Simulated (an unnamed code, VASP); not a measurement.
**PbS in VASP and in the unnamed code**

```
Pb S
1.0
     3.63513    0.00000    0.00000
     0.00000    3.63513    0.00000
     0.00000    0.00000    3.63513
Pb S
1 1
Cartesian
  0.0000 0.0000 0.0000
  1.8176 1.8176 1.8176
```

Alike in both runs: task single point; functional r2SCAN; k mesh 6 × 6 × 6; occupations gaussian, width 0.2 eV; no spin polarisation.

```csv
,VASP,unnamed code
version,VASP 6.6.1,unnamed code
potentials or method,"VASP PAW PBE potentials, release 64 (Pb_d, S)",plane waves
plane-wave cutoff (eV),520,500
valence electrons in the cell,20,20
```

```csv
,VASP,unnamed code,unnamed code less VASP
pressure (GPa),0.0,0.0,+0.01
```

VASP's potentials were made for PBE, not for r2SCAN. With one functional, cell and mesh, what is left measures potentials, basis and numerics.

Neither program's run includes spin-orbit coupling.

How long it took:

|  | VASP | unnamed code |
| --- | --- | --- |
| wall time | not given | 1.6 s |
| run on | 1 core | 4 threads |
| processor | Intel Xeon Platinum 8488C (Sapphire Rapids) | Arm Neoverse N1 |
| launch command | `mpirun -np 1 vasp_std > vasp.out` | `dft run input.yaml --threads 4 --pin off --max-ram 3686MiB --backend cpu --events-out ev --progress --plain --runs-dir out` |

Each run was timed once on a host shared with other jobs, which can slow it. A run may also have computed things that aren't shown. The unnamed code was a development build. These times show the scale of the cost.
